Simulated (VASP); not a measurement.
Here is a VASP 6.6.1 calculation.

INCAR

```
PREC = Accurate
ENCUT = 520
EDIFF = 1E-6
ISMEAR = 0
SIGMA = 0.1
LREAL = F
LASPH = T
NELM = 60
ALGO = Normal
ISIF = 2
LWAVE = F
LCHARG = F
GGA = PE
NBANDS = 56
```

KPOINTS

```
Automatic mesh
0
Gamma
  4 4 4
```

The input POSCAR:

```
HfO2
1.0
    5.1572529684      0.0000000000     -0.0019459297
    0.0000000000      5.2164697078      0.0000000000
   -0.8890055140      0.0000000000      5.2686610133
Hf O
4 8
Direct
    0.2758459645      0.4574447854      0.7081817913
    0.7241540355      0.9574447854      0.7918182087
    0.7241540355      0.5425552146      0.2918182087
    0.2758459645      0.0425552146      0.2081817913
    0.4487005532      0.7424275773      0.9775729172
    0.5512994468      0.2424275773      0.5224270828
    0.5512994468      0.2575724227      0.0224270828
    0.4487005532      0.7575724227      0.4775729172
    0.0680583807      0.3305784136      0.3466123518
    0.9319416193      0.8305784136      0.1533876482
    0.9319416193      0.6694215864      0.6533876482
    0.0680583807      0.1694215864      0.8466123518
```

Potentials or basis: VASP PAW PBE potentials, release 64 (Hf_pv, O).

Run with:

```bash
$ cat potpaw_PBE.64/Hf_pv/POTCAR potpaw_PBE.64/O/POTCAR > POTCAR
$ mpirun -np 1 vasp_std > vasp.out
```

Task: What does it give for the pressure?

Result: -2.9 GPa.

Task: Predict the largest force.

Result: 0.084 eV/Å.

Stress tensor (GPa, compression positive):
```
-2.91  0.00 -0.26
 0.00 -3.05  0.00
-0.26  0.00 -2.81
```

The PBE single point behind this (12 atoms in its input) took 3.3 min of wall time on one MPI rank of Intel Xeon Platinum 8259CL (Skylake/Cascade Lake). The host was shared with other jobs, which can slow a run.
